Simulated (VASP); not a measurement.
Write the native input for VASP 6.6.1 that does the following.

```yaml
Task: single point
Functional: PBE
Potentials_or_basis: VASP PAW PBE potentials, release 64 (Mo_sv, S)
Cutoff: 520 eV
k_mesh: 2 × 2 × 1
Occupations: fermi-dirac, width 0.17 eV
Spin: no spin polarisation
Dipole_correction: no
Further_INCAR_settings: LREAL = Auto; ALGO = Normal; EDIFF = 1e-07; NBANDS = 122
```

The structure of MoS2 lies in POSCAR:

```
MoS2
1.0
   -3.1914850000     -5.5278130000      0.0000000000
    4.7872270000     -2.7639070000      0.0000000000
    0.0000000000      0.0000000000     12.7354460000
Mo S
8 16
Direct
    0.4770340177      0.3191298244      0.2923572523
    0.5415281806      0.6672921642      0.8003410324
    0.2132527137      0.8097156949      0.2894676794
    0.2931982557      0.1684770401      0.7938002328
   -0.0440535894      0.3039972055      0.2834922311
    0.0378234145      0.6620769937      0.7988726897
    0.7132602912      0.8217825310      0.2912029936
    0.8041003998      0.1626984399      0.7957554058
    0.5550642608      0.3428872837      0.6743776386
    0.4536740103      0.6457796547      0.1664880837
    0.5562601822      0.3366241098      0.9170703562
    0.4530578080      0.6412955137      0.4099738635
    0.2934915485      0.8286579840      0.6779660485
    0.2320148742      0.1394276877      0.1764602512
    0.2769449750      0.8351945152      0.9139373682
    0.1972294451      0.1418472146      0.4062833763
    0.0458217127      0.3360482611      0.6785706602
   -0.0432837785      0.6576793769      0.1633707999
    0.0434379789      0.3137164079      0.9233520365
   -0.0470420016      0.6249267389      0.4068487276
    0.8080140804      0.8445107820      0.6719042270
    0.7022651778      0.1375261254      0.1655929443
    0.7923565530      0.8371848783      0.9206038014
    0.7246157238      0.1532829367      0.4143082229
```

One way to write it, as run:

INCAR

```
SYSTEM = MoS2
  PREC = Accurate
  ENCUT = 520
  EDIFF = 1E-7
  ISMEAR = -1
  SIGMA = 0.17
  LREAL = Auto
  LASPH = .TRUE.
  NELM = 60
  ALGO = Normal
  ISIF = 2
  LWAVE = .FALSE.
  LCHARG = .FALSE.
  GGA = PE
  NBANDS = 122
```

KPOINTS

```
Automatic mesh
0
G
  2 2 1
  0 0 0
```

Potentials or basis: VASP PAW PBE potentials, release 64 (Mo_sv, S).

Command:

```bash
$ cat potpaw_PBE.64/Mo_sv/POTCAR potpaw_PBE.64/S/POTCAR > POTCAR
$ mpirun -np 1 vasp_std > vasp.out
```

Results of the run:

```
Pressure               : 2.6 GPa
Largest force          : 1.756 eV/Å
Band gap on the k mesh : 0.92 eV (least direct gap 1.29 eV)
```

Caveat: the k points lie up to 0.57 Å⁻¹ apart; the atoms stand as in a frame of molecular dynamics; forces of over 1 eV/Å act on the atoms, so gaps and moduli don't describe the material at rest.

It took 9.3 min on 1 thread of Intel(R) Xeon(R) Platinum 8488C (Sapphire Rapids), with other jobs on the host, peak memory 0.49 GiB.
